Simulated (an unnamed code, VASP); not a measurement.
Si in VASP and in the unnamed code

INCAR

```
SYSTEM = Si
PREC = Accurate ; ENCUT = 520
EDIFF = 1E-7 ; ISMEAR = 0
SIGMA = 0.03 ; LREAL = .False.
LASPH = .True. ; NELM = 100
ALGO = Normal ; ISIF = 2
LWAVE = .False. ; LCHARG = .True.
LELF = .True. ; LVHAR = .True.
NBANDS = 16
```

File KPOINTS:

```
Automatic mesh
0
Gamma
  10 10 10
  0 0 0
```

POSCAR

```
Si
1.0
   -3.2458898988      3.2458898988      1.8763861253
    3.2458898988     -3.2458898988      1.8763861253
    3.2458898988      3.2458898988     -1.8763861253
Si
4
Direct
    0.1678406131      0.1678406131      0.3576908752
    0.8101497379      0.8101497379      0.6423091248
    0.1898502621      0.8321593869      0.0000000000
    0.8321593869      0.1898502621      0.0000000000
```

Input for the unnamed code:

```yaml
crystal:
  lattice:
    - [-3.2458898988, 3.2458898988, 1.8763861253]
    - [3.2458898988, -3.2458898988, 1.8763861253]
    - [3.2458898988, 3.2458898988, -1.8763861253]
  atoms:
    - { symbol: Si, position: [0.1678406131, 0.1678406131, 0.3576908752] }
    - { symbol: Si, position: [0.8101497379, 0.8101497379, 0.6423091248] }
    - { symbol: Si, position: [0.1898502621, 0.8321593869, 0.0] }
    - { symbol: Si, position: [0.8321593869, 0.1898502621, 0.0] }
basis:
  ecutwfc: 420
kpoints:
  mp_grid: { grid: [10, 10, 10] }
hamiltonian:
  xc: lda
  pseudopotentials: { kind: paw, paw: { folder: soft_1 } }
scf:
  occupations: { method: gaussian, width: 0.03 }
output:
  forces: true
  stress: true
  eigenvalues: true
  write_density: true
  write_potential: true
  elf: true
  volumetric_format: npy
```

Change from the starting cell: mode 4 frozen in at -0.042 Å, equal normal strain along x, y and z -0.0167.

Alike in both runs: task single point; functional LDA; k mesh 10 × 10 × 10; occupations gaussian, width 0.03 eV; no spin polarisation.

|  | VASP | unnamed code |
| --- | --- | --- |
| version | VASP 6.6.1 | unnamed code |
| potentials or method | VASP PAW LDA potentials, release 64 (Si), cutoff 520 eV | scalar-relativistic, plane waves, PAW |
| valence electrons in the cell | 16 | 16 |

|  | VASP | unnamed code | unnamed code less VASP |
| --- | --- | --- | --- |
| pressure (GPa) | 5.0 | 4.9 | -0.06 |
| traceless stress, the component that is largest in VASP (GPa) | 0.22 | 0.23 | +0.012 |
| rms of the force components (eV/Å) | 0.046 | 0.045 | -0.0010 |

LDA's correlation is that of Perdew and Zunger in VASP and of Perdew and Wang (1992) in the unnamed code. Atom by atom the forces differ by 0.002 eV/Å (rms over components).

How long it took:

- unnamed code: 29 s of wall time on 1 thread of an Arm Neoverse N1, started by `dft run input.yaml --threads 1 --pin off --max-ram 2048MiB --backend cpu --events-out ev --progress --plain --runs-dir out`.

Each run was timed once on a shared host, so it is rough. A run may also have computed things that aren't shown. The unnamed code was a development build.
